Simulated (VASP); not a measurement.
Here is a VASP 6.6.1 calculation.

The input INCAR:

```
PREC     = Accurate       # precision mode
ENCUT    = 600            # plane-wave cutoff, eV
EDIFF    = 1E-6           # SCF threshold, eV
ISMEAR   = 0              # smearing method
SIGMA    = 0.1            # smearing width, eV
LREAL    = False          # projectors in reciprocal space
LASPH    = True           # aspherical terms in the spheres
NELM     = 120            # most SCF steps
ALGO     = Normal         # electronic algorithm
ISIF     = 2              # what is computed and relaxed
LWAVE    = False          # write WAVECAR
LCHARG   = True           # write CHGCAR
GGA      = PE             # functional
LELF     = True           # ELF
LVHAR    = True         
NBANDS   = 20             # bands
GGA_COMPAT= False
```

File KPOINTS:

```
Automatic mesh
0
Gamma
  6 6 6
```

POSCAR

```
Mg7Se
1.0
    0.0000000000      4.3781373833      4.3781373833
    4.3781373833      0.0000000000      4.3781373833
    4.3781373833      4.3781373833      0.0000000000
Mg Se
7 1
Direct
    0.0000000000      0.0000000000      0.5000000000
    0.5000000000      0.0000000000      0.5000000000
    0.0000000000      0.5000000000      0.5000000000
    0.5000000000      0.5000000000      0.0000000000
    0.0000000000      0.5000000000      0.0000000000
    0.5000000000      0.0000000000      0.0000000000
    0.5000000000      0.5000000000      0.5000000000
    0.0000000000      0.0000000000      0.0000000000
```

Potentials or basis: VASP PAW PBE potentials, release 64 (Mg, Se).

The run is started by

```console
$ cat potpaw_PBE.64/Mg/POTCAR potpaw_PBE.64/Se/POTCAR > POTCAR
$ mpirun -np 1 vasp_std > vasp.out
```

(1) What does it give for the pressure?

(2) Predict the band gap on the k mesh.

## Answers

(1) 2.6 GPa.

(2) zero (bands 10 and 11 overlap by 1.55 eV).

The PBE single point behind this (8 atoms in its input) took 52 s (wall time) on one MPI rank of Intel Xeon 8481C. The host was shared with other jobs.
